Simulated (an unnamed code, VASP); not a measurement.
## InGa3P4 in VASP and in the unnamed code

```xyz
8
Lattice="3.9273 0.0000 0.0000 0.0000 3.9273 0.0000 0.0000 0.0000 11.1772" Properties=species:S:1:pos:R:3 pbc="T T T"
Ga    0.0000    0.0000    8.4947
Ga    1.9636    1.9636    0.0000
Ga    0.0000    0.0000    2.6825
P     0.0000    1.9636    9.8368
P     1.9636    0.0000    1.3404
P     0.0000    1.9636    4.0095
P     1.9636    0.0000    7.1678
In    1.9636    1.9636    5.5886
```

Alike in both runs: task single point; functional r2SCAN; k mesh 6 × 6 × 2; no spin polarisation.

|  | VASP | unnamed code |
| --- | --- | --- |
| version | VASP 6.6.1 | unnamed code |
| potentials or method | VASP PAW PBE potentials, release 64 (Ga_d, P, In_d) | plane waves, PAW |
| plane-wave cutoff (eV) | 520 | 500 |
| occupations | gaussian, width 0.01 eV | fixed |
| valence electrons in the cell | 72 | 72 |

|  | VASP | unnamed code | unnamed code less VASP |
| --- | --- | --- | --- |
| gap on the k mesh at the Fermi level (eV) | 1.73 | 1.73 | +0.002 |
| pressure (GPa) | -0.2 | 0.0 | +0.15 |
| rms of the force components (eV/Å) | 0.005 | 0.001 | -0.0046 |

VASP's potentials were made for PBE, not for r2SCAN.

Cost of the runs:

|  | VASP | unnamed code |
| --- | --- | --- |
| wall time | not given | 11 s |
| run on | 1 core | 4 threads |
| processor | AMD EPYC 9R45 (Zen 5) | Intel Xeon Platinum 8259CL (Skylake/Cascade Lake) |
| launch command | `mpirun -np 1 vasp_std > vasp.out` | `dft run input.yaml --threads 4 --pin off --max-ram 6451MiB --backend cpu --events-out ev --progress --plain --runs-dir out` |

Each run was timed once on a host shared with other jobs, which can slow it. A time includes anything else that the run computed. The unnamed code was a development build.
